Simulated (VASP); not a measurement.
Set up this calculation in VASP 6.6.1, as the native input.

```
Task                   : relaxation of the atoms
Functional             : r2SCAN
Potentials or basis    : VASP PAW PBE potentials, release 64 (Ba_sv, Ti_sv, O)
Cutoff                 : 520 eV
k mesh                 : 8 × 8 × 8
Occupations            : fermi-dirac, width 0.02 eV
Spin                   : no spin polarisation
Dipole correction      : no
Further INCAR settings : ALGO = Normal; EDIFF = 1e-06; IBRION = 2; EDIFFG = -0.01; NSW = 50
```

Crystal: BaTiO3.

```
Ba Ti O
1.0
     2.78225    1.60634    2.28397
    -2.78225    1.60634    2.28397
     0.00000   -3.21267    2.28397
Ba Ti O
1 1 3
Direct
  0.99682 0.99682 0.99682
  0.48338 0.48338 0.48338
  0.50982 0.50982 0.01936
  0.01936 0.50982 0.50982
  0.50982 0.01936 0.50982
```

One way to write it, as run:

POSCAR

```
BaTiO3
1.0
    2.7822549300      1.6063356300      2.2839733800
   -2.7822549300      1.6063356300      2.2839733800
    0.0000000000     -3.2126712700      2.2839733800
Ba Ti O
1 1 3
Direct
   -0.0031781200     -0.0031781200     -0.0031781200
    0.4833838600      0.4833838600      0.4833838600
    0.5098193700      0.5098193700      0.0193555100
    0.0193555100      0.5098193700      0.5098193700
    0.5098193700      0.0193555100      0.5098193700
```

INCAR.step1

```
ALGO = Normal
EDIFF = 1E-4
ENCUT = 520
GGA = PE
ISMEAR = -1
KPAR = 4
LASPH = T
LCHARG = F
LREAL = F
LWAVE = T
NELM = 60
PREC = Accurate
SIGMA = 0.02
```

INCAR.step2

```
ALGO = Normal
EDIFF = 1E-6
EDIFFG = -0.01
ENCUT = 520
IBRION = 2
ISIF = 2
ISMEAR = -1
ISTART = 1
KPAR = 4
LASPH = T
LCHARG = F
LMIXTAU = T
LREAL = F
LWAVE = F
METAGGA = R2SCAN
NELM = 60
NSW = 50
PREC = Accurate
SIGMA = 0.02
```

KPOINTS

```
k-points
0
Gamma
  8 8 8
```

Potentials or basis: VASP PAW PBE potentials, release 64 (Ba_sv, Ti_sv, O).

Command:

```sh
$ cat potpaw_PBE.64/Ba_sv/POTCAR potpaw_PBE.64/Ti_sv/POTCAR potpaw_PBE.64/O/POTCAR > POTCAR
$ cp INCAR.step1 INCAR
$ mpirun -np 4 vasp_std > vasp.out
$ cp INCAR.step2 INCAR
$ mpirun -np 4 vasp_std > vasp.out
```

It gave:

```yaml
Energy_gained_by_relaxing: 12.9 meV/atom
Ionic_steps: 12
Pressure_after_relaxing: 10.4 GPa
Largest_force_after_relaxing: 0.006 eV/Å
Band_gap_on_the_k_mesh: 2.30 eV (least direct gap 2.42 eV)
```

Caveat: the PAW data sets were made with another functional, which shifts forces and pressure a little; spin-orbit coupling is left out, which moves the levels of the heavy elements.

Run time: 17 min on 4 MPI ranks on Oxide Virtual Turin-like Processor (shared host), peak memory 0.23 GiB a rank.
